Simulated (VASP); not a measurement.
# SnO2 (P4_2/mnm) in VASP: single point with LDA

Aim: the single point of SnO2 with LDA.

All numbers are computed with VASP 6.6.1; they aren't measurements. Logs are shortened: lines on timing, memory, paths and dates and some standing lists are left out, and cuts for length are marked.

## Step 1: The cell of the first run

The structure is tetragonal, space group P4_2/mnm (No. 136). Conventional cell: a = 4.721 Å, b = 4.721 Å, c = 3.189 Å, α = 90.00°, β = 90.00°, γ = 90.00°. Sn (site symmetry mmm) has 6 O at 2.04 to 2.05 Å within 2.7 Å. Within 2.7 Å of O (site symmetry m2m) lie 3 Sn at 2.04 to 2.05 Å and 1 O at 2.59 Å.

## Step 2: Single point, LDA

Input file INCAR:

```
SYSTEM = SnO2
ALGO     = Normal         ! electronic algorithm
EDIFF    = 1E-6           ! SCF threshold, eV
ENCUT    = 600            ! plane-wave cutoff, eV
GGA_COMPAT= .FALSE.      
ISIF     = 2              ! what is computed and relaxed
ISMEAR   = 0              ! smearing method
LASPH    = .TRUE.         ! aspherical terms in the spheres
LCHARG   = .TRUE.         ! write CHGCAR
LELF     = .TRUE.         ! ELF
LREAL    = .FALSE.        ! projectors in reciprocal space
LVHAR    = .TRUE.       
LWAVE    = .FALSE.        ! write WAVECAR
NBANDS   = 35             ! bands
NELM     = 120            ! most SCF steps
PREC     = Accurate       ! precision mode
SIGMA    = 0.02           ! smearing width, eV
```

Input file KPOINTS:

```
k-points
0
G
  6 6 8
  0 0 0
```

Input file POSCAR:

```
SnO2
1.0
    4.7205123592      0.0000000000      0.0000000000
    0.0000000000      4.7205123592      0.0000000000
    0.0000000000      0.0000000000      3.1886206854
Sn O
2 4
Direct
    0.0000000000      0.0000000000      0.0000000000
    0.5000000000      0.5000000000      0.5000000000
    0.3060892154      0.3060892154      0.0000000000
    0.1939107846      0.8060892154      0.5000000000
    0.6939107846      0.6939107846      0.0000000000
    0.8060892154      0.1939107846      0.5000000000
```

Potentials or basis: VASP PAW LDA potentials, release 64 (Sn_d, O).

Started as:

```
> cat potpaw_LDA.64/Sn_d/POTCAR potpaw_LDA.64/O/POTCAR > POTCAR
> mpirun -np 1 vasp_std > vasp.out
```

OUTCAR:

```text
SYSTEM = SnO2
   EDIFF = 1E-6
   ENCUT = 600
   ISIF = 2
   ISMEAR = 0
   LASPH = .TRUE.
   LREAL = .FALSE.
   NELM = 120
   PREC = Accurate

 ion  position               nearest neighbor table
   1  0.000  0.000  0.000-   3 2.04   5 2.04   4 2.05   6 2.05   4 2.05   6 2.05   2 3.70   2 3.70
                             2 3.70   2 3.70   2 3.70   2 3.70   2 3.70   2 3.70
   2  0.500  0.500  0.500-   4 2.04   6 2.04   5 2.05   3 2.05   3 2.05   5 2.05   1 3.70   1 3.70
                             1 3.70   1 3.70   1 3.70   1 3.70   1 3.70   1 3.70
   3  0.306  0.306  0.000-   1 2.04   2 2.05   2 2.05
   4  0.194  0.806  0.500-   2 2.04   1 2.05   1 2.05
   5  0.694  0.694  0.000-   1 2.04   2 2.05   2 2.05
   6  0.806  0.194  0.500-   2 2.04   1 2.05   1 2.05

  LATTYP: Found a simple tetragonal cell.
 ALAT       =     4.7205123592
 C/A-ratio  =     0.6754819059

  Lattice vectors:

 A1 = (   4.7205123592,   0.0000000000,   0.0000000000)
 A2 = (   0.0000000000,   4.7205123592,   0.0000000000)
 A3 = (   0.0000000000,   0.0000000000,   3.1886206854)

Analysis of symmetry for initial positions (statically):
=====================================================================
 Subroutine PRICEL returns:
 Original cell was already a primitive cell.

 Routine SETGRP: Setting up the symmetry group for a
 simple tetragonal supercell.

 Subroutine GETGRP returns: Found 16 space group operations
 (whereof  8 operations were pure point group operations)
 out of a pool of 16 trial point group operations.

The static configuration has the point symmetry D_2h.
 The point group associated with its full space group is D_4h.

Analysis of symmetry for dynamics (positions and initial velocities):
=====================================================================
 Subroutine PRICEL returns:
 Original cell was already a primitive cell.

 Routine SETGRP: Setting up the symmetry group for a
 simple tetragonal supercell.

 Subroutine GETGRP returns: Found 16 space group operations
 (whereof  8 operations were pure point group operations)
 out of a pool of 16 trial point group operations.

The dynamic configuration has the point symmetry D_2h.
 The point group associated with its full space group is D_4h.

 Subroutine INISYM returns: Found 16 space group operations
 (whereof  8 operations are pure point group operations),
 and found     1 'primitive' translations

----------------------------------------------------------------------------------------

                                     Primitive cell

  volume of cell :      71.0528

  direct lattice vectors                    reciprocal lattice vectors
     4.720512359  0.000000000  0.000000000     0.211841411  0.000000000  0.000000000
     0.000000000  4.720512359  0.000000000     0.000000000  0.211841411  0.000000000
     0.000000000  0.000000000  3.188620685     0.000000000  0.000000000  0.313615227

  length of vectors
     4.720512359  4.720512359  3.188620685     0.211841411  0.211841411  0.313615227

  position of ions in fractional coordinates (direct lattice)
     0.000000000  0.000000000  0.000000000
     0.500000000  0.500000000  0.500000000
     0.306089215  0.306089215  0.000000000
     0.193910785  0.806089215  0.500000000
     0.693910785  0.693910785  0.000000000
     0.806089215  0.193910785  0.500000000

  ion indices of the primitive-cell ions
   primitive index   ion index
                 1           1
                 2           2
                 3           3
                 4           4
                 5           5
                 6           6

----------------------------------------------------------------------------------------

 KPOINTS: k-points

Automatic generation of k-mesh.
 Grid dimensions read from file:
 generate k-points for:    6    6    8

 Generating k-lattice:

  Cartesian coordinates                     Fractional coordinates (reciprocal lattice)
     0.035306902  0.000000000  0.000000000     0.166666667  0.000000000  0.000000000
     0.000000000  0.035306902  0.000000000     0.000000000  0.166666667  0.000000000
     0.000000000  0.000000000  0.039201903     0.000000000  0.000000000  0.125000000

  Length of vectors
     0.035306902  0.035306902  0.039201903

  Shift w.r.t. Gamma in fractional coordinates (k-lattice)
     0.000000000  0.000000000  0.000000000

 Subroutine IBZKPT returns following result:
 ===========================================

 Found     50 irreducible k-points:

 Following reciprocal coordinates:
            Coordinates               Weight
  0.000000  0.000000  0.000000      1.000000
  0.166667  0.000000  0.000000      4.000000
  0.333333  0.000000  0.000000      4.000000
  0.500000  0.000000  0.000000      2.000000
  0.166667  0.166667  0.000000      4.000000
  0.333333  0.166667  0.000000      8.000000
[... 16 lines left out ...]
  0.333333  0.000000  0.250000      8.000000
  0.500000  0.000000  0.250000      4.000000
 [... further k-points ...]
   k-points           NKPTS =     50   k-points in BZ     NKDIM =     50   number of bands    NBANDS=     35
   number of dos      NEDOS =    301   number of ions     NIONS =      6
   total plane-waves  NPLWV =  44800
   dimension x,y,z NGX =    40 NGY =   40 NGZ =   28
   dimension x,y,z NGXF=    80 NGYF=   80 NGZF=   56
   ions per type =               2   4
   NGX,Y,Z   is equivalent  to a cutoff of  14.09, 14.09, 14.60 a.u.
   NGXF,Y,Z  is equivalent  to a cutoff of  28.17, 28.17, 29.20 a.u.
 SYSTEM =  SnO2
   PREC   = accura    normal or accurate (medium, high low for compatibility)
   ISTART =      0    job   : 0-new  1-cont  2-samecut
   ICHARG =      2    charge: 1-file 2-atom 10-const
   ISPIN  =      1    spin polarized calculation?
   LNONCOLLINEAR =      F non collinear calculations
   LSORBIT =      F    spin-orbit coupling
   LASPH  =      T    aspherical Exc in radial PAW
   ENCUT  =  600.0 eV  44.10 Ry    6.64 a.u.   9.43  9.43  6.37*2*pi/ulx,y,z
   NELM   =    120;   NELMIN=  2; NELMDL= -5     # of ELM steps
   EDIFF  = 0.1E-05   stopping-criterion for ELM
   LREAL  =      F    real-space projection
   EDIFFG = 0.1E-04   stopping-criterion for IOM
   NSW    =      0    number of steps for IOM
   IBRION =     -1    ionic relax: 0-MD 1-quasi-New 2-CG
   NFREE  =      0    steps in history (QN), initial steepest desc. (CG)
   ISIF   =      2    stress and relaxation
   ISYM   =      2    0-nonsym 1-usesym 2-fastsym
   POTIM  = 0.5000    time-step for ionic-motion
   TEBEG  =    0.0;   TEEND  =   0.0 temperature during run
   PSTRESS=    0.0 pullay stress
   NELECT =      52.0000    total number of electrons
   NUPDOWN=      -1.0000    fix difference up-down
   EMIN   =  10.00;   EMAX   =-10.00  energy-range for DOS
   EFERMI =   0.00;   METHOD = LEGACY
   ISMEAR =     0;   SIGMA  =   0.02  broadening in eV -4-tet -1-fermi 0-gaus
   EFERMI_NEDOS =   21; number of points for ismear=-14 and -15
   IALGO  =     38    algorithm
   IMIX   =      4    mixing-type and parameters
     AMIX     =   0.40;   BMIX     =  1.00
     AMIX_MAG =   1.60;   BMIX_MAG =  1.00
  volume/ion in A,a.u.               =      11.84        79.91
  Fermi-wavevector in a.u.,A,eV,Ry     =   1.475306  2.787925 29.613475  2.176529
  Thomas-Fermi vector in A             =   2.589972
   LORBIT       =      0    0 simple, 1 ext, 2 COOP (PROOUT), +10 PAW based schemes
   GGA     = CA    functional components
   LHFCALC =     F    Hartree Fock is set to
   AEXX    =    0.0000 exact exchange contribution
   IVDW    =     0    specifies the selected vdW correction
   LEPSILON=     F    determine dielectric tensor
   LRPA    =     F    only Hartree local field effects (RPA)
 non-spin polarized calculation
 Gauss-broadening in eV      SIGMA  =   0.02
  energy-cutoff  :      600.00
  volume of cell :       71.05
 maximum number of plane-waves:      2401
 NGX is ok and might be reduce to    40

 number of electron      51.9999992 magnetization

 Free energy of the ion-electron system (eV)
  ---------------------------------------------------
  ext. energy  EPLUGINS =         0.00000000
  ---------------------------------------------------
  free energy    TOTEN  =       -42.28961782 eV

  energy without entropy =      -42.28961782  energy(sigma->0) =      -42.28961782

 E-fermi :   6.0367     XC(G=0): -11.8378

 val. band max:        5.9480019193   @ k =   0.0000   0.0000   0.0000
 cond. band min:       7.1618753176   @ k =   0.0000   0.0000   0.0000
 fundamental gap:      1.2138733984
 Fermi energy:         6.0367386762

 k-point     1 :       0.0000    0.0000    0.0000
  band No.  band energies     occupation
      1     -15.0709      2.00000
      2     -14.2883      2.00000
      3     -14.0104      2.00000
      4     -13.9914      2.00000
      5     -13.9914      2.00000
      6     -13.9132      2.00000
[... 27 lines left out ...]
     34      17.9324      0.00000
     35      18.3387      0.00000

 k-point     2 :       0.1667    0.0000    0.0000
  band No.  band energies     occupation
      1     -15.0279      2.00000
      2     -14.3373      2.00000
      3     -14.0101      2.00000
      4     -13.9893      2.00000
      5     -13.9892      2.00000
      6     -13.9488      2.00000
[... 27 lines left out ...]
     34      17.9167      0.00000
     35      18.2940      0.00000

 k-point     3 :       0.3333    0.0000    0.0000
  band No.  band energies     occupation
      1     -14.9029      2.00000
      2     -14.4968      2.00000
      3     -14.0089      2.00000
      4     -13.9916      2.00000
      5     -13.9851      2.00000
      6     -13.9849      2.00000
[... 27 lines left out ...]
     34      17.9720      0.00000
     35      18.2337      0.00000

 k-point     4 :       0.5000    0.0000    0.0000
  band No.  band energies     occupation
      1     -14.7122      2.00000
      2     -14.7122      2.00000
      3     -14.0056      2.00000
      4     -14.0056      2.00000
      5     -13.9828      2.00000
      6     -13.9828      2.00000
[... 27 lines left out ...]
     34      18.1404      0.00000
     35      18.3079      0.00000

 k-point     5 :       0.1667    0.1667    0.0000
  band No.  band energies     occupation
      1     -14.9950      2.00000
      2     -14.3938      2.00000
      3     -14.0094      2.00000
      4     -13.9921      2.00000
      5     -13.9846      2.00000
      6     -13.9665      2.00000
[... 638 lines left out ...]
 k-point    22 :       0.1667    0.0000    0.2500
  band No.  band energies     occupation
      1     -14.8005      2.00000
      2     -14.5139      2.00000
      3     -14.3999      2.00000
      4     -14.0431      2.00000
      5     -13.8979      2.00000
      6     -13.8970      2.00000
[... 27 lines left out ...]
     34      17.7755      0.00000
     35      18.0807      0.00000

 k-point    23 :       0.3333    0.0000    0.2500
  band No.  band energies     occupation
      1     -14.7857      2.00000
      2     -14.6357      2.00000
      3     -14.2937      2.00000
      4     -14.0720      2.00000
      5     -13.8935      2.00000
      6     -13.8862      2.00000
[... 27 lines left out ...]
     34      17.9424      0.00000
     35      18.1799      0.00000

 k-point    24 :       0.5000    0.0000    0.2500
  band No.  band energies     occupation
      1     -14.7325      2.00000
      2     -14.7325      2.00000
      3     -14.1691      2.00000
      4     -14.1691      2.00000
      5     -13.8878      2.00000
      6     -13.8878      2.00000
[... 27 lines left out ...]
     34      18.1479      0.00000
     35      18.3351      0.00000

 [... further k-points ...]

------------------------ aborting loop because EDIFF is reached ----------------------------------------

  FORCE on cell =-STRESS in cart. coord.  units (eV):
  Direction    XX          YY          ZZ          XY          YZ          ZX
  --------------------------------------------------------------------------------------
  -------------------------------------------------------------------------------------
  Total        0.4359106      0.4359106      0.6872979      0.0000000      0.0000000      0.0000000
  in kB        9.8293978      9.8293978     15.4979563      0.0000000      0.0000000      0.0000000
  external PRESSURE =      11.7189173 kB  Pullay stress =       0.0000000 kB

 VOLUME and BASIS-vectors are now :
 -----------------------------------------------------------------------------
  energy-cutoff  :      600.00
  volume of cell :       71.05
      direct lattice vectors                 reciprocal lattice vectors
     4.720512359  0.000000000  0.000000000     0.211841411  0.000000000  0.000000000
     0.000000000  4.720512359  0.000000000     0.000000000  0.211841411  0.000000000
     0.000000000  0.000000000  3.188620685     0.000000000  0.000000000  0.313615227

 POSITION                                       TOTAL-FORCE (eV/Angst)
 -----------------------------------------------------------------------------------
      0.00000      0.00000      0.00000         0.000000      0.000000      0.000000
      2.36026      2.36026      1.59431         0.000000      0.000000      0.000000
      1.44490      1.44490      0.00000        -0.020335     -0.020335     -0.000000
      0.91536      3.80515      1.59431         0.020335     -0.020335      0.000000
      3.27561      3.27561      0.00000         0.020335      0.020335      0.000000
      3.80515      0.91536      1.59431        -0.020335      0.020335      0.000000
 -----------------------------------------------------------------------------------
    total drift:                               -0.000000      0.000000     -0.000000

  FREE ENERGIE OF THE ION-ELECTRON SYSTEM (eV)
  ---------------------------------------------------
  free  energy   TOTEN  =       -42.2896178215 eV

  energy  without entropy=      -42.2896178215  energy(sigma->0) =      -42.28961782
```

It took 2.2 min on 1 thread of Intel Xeon 8481C, shared host; peak memory 0.25 GiB.

Results:

```yaml
Free_energy: -42.2896 eV
Pressure: 1.2 GPa
Largest_force: 0.029 eV/Å
Band_gap_on_the_k_mesh: 1.21 eV
```

Forces in eV/Å, atoms in the order of the input:
```
Sn   0.000  0.000  0.000
Sn   0.000  0.000  0.000
O   -0.020 -0.020  0.000
O    0.020 -0.020  0.000
O    0.020  0.020  0.000
O   -0.020  0.020  0.000
```

Caveat: spin-orbit coupling is left out, which moves the levels of the heavy elements. A hybrid or GW would open this gap; LDA tends to underestimate it.
